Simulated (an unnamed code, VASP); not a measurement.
# Two plane-wave programs on Ga3H

```
Ga H
1.0
     0.00000    3.04163    3.04163
     3.04163    0.00000    3.04163
     3.04163    3.04163    0.00000
Ga H
3 1
Direct
  0.00000 0.00000 0.00000
  0.25000 0.25000 0.25000
  0.75000 0.75000 0.75000
  0.50000 0.50000 0.50000
```

Alike in both runs: task relaxation of cell and atoms; functional PBE; k mesh 6 × 6 × 6; occupations gaussian, width 0.1 eV; no spin polarisation.

```csv
,VASP,unnamed code
version,VASP 6.6.1,unnamed code
potentials or method,"VASP PAW PBE potentials, release 64 (Ga_d, H)","scalar-relativistic, plane waves, PAW"
plane-wave cutoff (eV),600,420
valence electrons in the cell,40,40
```

|  | VASP | unnamed code | unnamed code less VASP |
| --- | --- | --- | --- |
| gap on the k mesh at the Fermi level, each at its own relaxed structure (eV) | none | none | - |
| relaxed volume (Å³/atom) | 15.53 | 15.46 | -0.073 |
| relaxed length of the cell vector where the two differ most in proportion (Å) | 4.446 | 4.439 | -0.0070 |

A gap of «none» marks a metal or a gap that the smearing closes.

How long it took:

|  | VASP | unnamed code |
| --- | --- | --- |
| wall time | not given | 10 s |
| run on | 1 core | 1 thread |
| processor | Intel Xeon 8259CL | Arm Neoverse N1 |
| launch command | `mpirun -np 1 vasp_std > vasp.out` | `dft run input.yaml --threads 1 --pin off --max-ram 2560MiB --backend cpu --events-out ev --progress --plain --runs-dir out` |

Each time is that of a single run on a host shared with other jobs, which can slow it. The unnamed code's time covers its whole relaxation, of 4 steps. The unnamed code was a development build.
